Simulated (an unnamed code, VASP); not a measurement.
## Two plane-wave programs on MoS2

```
S Mo
1.0
     3.13568    0.00000    0.00000
    -1.56784    2.66127    0.00000
     0.00000    0.00000   32.41157
S Mo
2 1
Direct
  0.00228 0.00456 0.44987
  0.33105 0.66211 0.55013
  0.66667 0.33333 0.50000
```

Change from the starting cell: strain along y -0.020, atoms relaxed.

Alike in both runs: functional PBE; dispersion D3(BJ); k mesh 18 × 18 × 1; occupations gaussian, width 0.1 eV; no spin polarisation.

The unnamed code relaxed the structure, and its values are those at the end. VASP's run is a single point on that final structure, the one shown.

|  | VASP | unnamed code |
| --- | --- | --- |
| version | VASP 6.6.1 | unnamed code |
| potentials or method | VASP PAW PBE potentials, release 64 (S, Mo_sv) | scalar-relativistic, plane waves, PAW |
| plane-wave cutoff (eV) | 520 | 420 |
| valence electrons in the cell | 26 | 26 |

|  | VASP | unnamed code | unnamed code less VASP |
| --- | --- | --- | --- |
| gap on the k mesh at the Fermi level (eV) | none | none | - |
| rms of the force components (eV/Å) | 0.006 | 0.002 | -0.0039 |
| work function, face that differs most (eV) | 5.05 | 5.07 | +0.023 |

A gap of «none» marks a metal or a gap that the smearing closes. The unnamed code's warnings: stress scf threshold loose.

Time and hardware:

- unnamed code: 55 s of wall time on 2 threads of an Intel Xeon Platinum 8259CL (Skylake/Cascade Lake), started by `dft run input.yaml --threads 2 --pin off --max-ram 5120MiB --backend cpu --events-out ev --progress --plain --runs-dir out`.

Each run was timed once on a shared host, so it is rough. The unnamed code's time covers its whole relaxation, of 4 steps. The unnamed code was a development build. These times show the scale of the cost.
